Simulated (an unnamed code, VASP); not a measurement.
NbAs2 in VASP and in the unnamed code

```
Nb As
1.0
     4.66646   -1.68068    0.00103
     4.66646    1.68068    0.00103
    -3.81509    0.00000    6.77208
Nb As
2 4
Cartesian
  0.7174 0.0000 1.3250
  4.8005 0.0000 5.4491
  3.3687 0.0000 0.7337
  2.1491 0.0000 6.0405
  6.2155 0.0000 3.1962
  -0.6977 0.0000 3.5779
```

Alike in both runs: functional PBEsol; k mesh 12 × 12 × 6; occupations gaussian, width 0.1 eV; no spin polarisation.

The unnamed code relaxed the structure, and its values are those at the end. VASP's run is a single point on that final structure, the one shown.

|  | VASP | unnamed code |
| --- | --- | --- |
| version | VASP 6.6.1 | unnamed code |
| potentials or method | VASP PAW PBE potentials, release 64 (Nb_sv, As) | scalar-relativistic, plane waves, PAW |
| plane-wave cutoff (eV) | 500 | 600 |
| valence electrons in the cell | 46 | 86 |

|  | VASP | unnamed code | unnamed code less VASP |
| --- | --- | --- | --- |
| gap on the k mesh at the Fermi level (eV) | none | none | - |
| pressure (GPa) | 0.2 | 0.0 | -0.16 |
| rms of the force components (eV/Å) | 0.009 | 0.000 | -0.0087 |

VASP's potentials were made for PBE, not for PBEsol. A gap of «none» marks a metal or a gap that the smearing closes. VASP's potentials hold 46 valence electrons a cell and the unnamed code's 86, so a difference there can come from the potentials and not from the codes.

How long it took:

- unnamed code: 147 s of wall time on 8 threads of an Intel Xeon Platinum 8259CL (Skylake/Cascade Lake), started by `dft run input.yaml --threads 8 --pin off --max-ram 20480MiB --backend cpu --events-out ev --progress --plain --runs-dir out`.

Each time is that of a single run on a shared host, so it is rough. The unnamed code's time covers its whole relaxation, of 6 steps. The unnamed code was a development build. These times show the scale of the cost.
